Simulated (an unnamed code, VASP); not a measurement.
## Two plane-wave programs on TePtSe3

```
CELL_PARAMETERS angstrom
4.96950 0.00000 0.00000
0.00000 4.96950 0.00000
0.00000 0.00000 4.96950
ATOMIC_POSITIONS crystal
Te 0.50000 0.50000 0.50000
Pt 0.00000 0.00000 0.00000
Se 0.50000 0.00000 0.00000
Se 0.00000 0.50000 0.00000
Se 0.00000 0.00000 0.50000
```

Alike in both runs: functional PBE; k mesh 8 × 8 × 8; occupations gaussian, width 0.1 eV; no spin polarisation.

The unnamed code relaxed the structure, and its values are those at the end. VASP's run is a single point on that final structure, the one shown.

|  | VASP | unnamed code |
| --- | --- | --- |
| version | VASP 6.6.1 | unnamed code |
| potentials or method | VASP PAW PBE potentials, release 64 (Te, Pt, Se) | scalar-relativistic, plane waves, PAW |
| plane-wave cutoff (eV) | 520 | 420 |
| valence electrons in the cell | 34 | 82 |

```csv
,VASP,unnamed code,unnamed code less VASP
gap on the k mesh at the Fermi level (eV),none,none,-
pressure (GPa),0.0,0.0,+0.01
```

A gap of «none» marks a metal or a gap that the smearing closes. VASP's potentials hold 34 valence electrons a cell and the unnamed code's 82, so a difference there can come from the potentials and not from the codes.

Spin-orbit coupling is off throughout.

Time and hardware:

|  | unnamed code | VASP |
| --- | --- | --- |
| wall time | 25 s | not given |
| run on | 1 thread | 1 core |
| processor | Intel Xeon 6975P-C (Granite Rapids) | Intel Xeon Platinum 8259CL (Skylake/Cascade Lake) |
| launch command | `dft run input.yaml --threads 1 --pin off --max-ram 2560MiB --backend cpu --events-out ev --progress --plain --runs-dir out` | `mpirun -np 1 vasp_std > vasp.out` |

Each run was timed once on a shared host, so it is rough. The unnamed code's time covers its whole relaxation, of 4 steps. The unnamed code was a development build. These times show the scale of the cost.
